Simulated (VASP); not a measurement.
Here is a VASP 6.6.1 calculation.

POSCAR

```
PbS
1.0
    4.1699082012      0.0000000000      0.0000000000
   -2.0849541005      3.6112464337      0.0000000000
    0.0000000000      0.0000000000      3.8624636467
Pb S
1 1
Direct
    0.0000000000      0.0000000000      0.0000000000
    0.6666666667      0.3333333333      0.5000000000
```

The input INCAR.step1:

```
PREC = Accurate
ENCUT = 520
EDIFF = 1E-5
ISMEAR = -1
SIGMA = 0.05
LREAL = False
LASPH = True
NELM = 60
ALGO = Normal
ISIF = 2
LWAVE = True
NBANDS = 17
GGA = PE
```

File INCAR.step2:

```
PREC = Accurate
ENCUT = 520
EDIFF = 1E-7
ISMEAR = -1
SIGMA = 0.05
LREAL = False
LASPH = True
NELM = 60
ALGO = Normal
ISIF = 2
LWAVE = False
LCHARG = True
GGA = PE
LHFCALC = True
AEXX = 0.25
PRECFOCK = Normal
LELF = True
LVHAR = True
NBANDS = 17
ISTART = 1
```

KPOINTS

```
regular mesh
0
Gamma
  4 4 4
```

Potentials or basis: VASP PAW PBE potentials, release 64 (Pb_d, S).

The run is started by

```console
$ cat potpaw_PBE.64/Pb_d/POTCAR potpaw_PBE.64/S/POTCAR > POTCAR
$ cp INCAR.step1 INCAR
$ mpirun -np 1 vasp_std > vasp.out
$ cp INCAR.step2 INCAR
$ mpirun -np 1 vasp_std > vasp.out
```

(1) Predict the band gap on the k mesh.

(2) Predict the pressure.

Results:

(1) 1.60 eV (least direct gap 2.09 eV).

(2) -3.9 GPa.

Caveat: the k points lie up to 0.43 Å⁻¹ apart; the PAW data sets were made with another functional, which shifts forces and pressure a little; spin-orbit coupling is left out, which moves the levels of the heavy elements.

The PBE0 single point behind this (2 atoms in its input) took 11 min of wall time on one MPI rank of AMD EPYC 7R13 (Zen 3). The host was shared with other jobs.
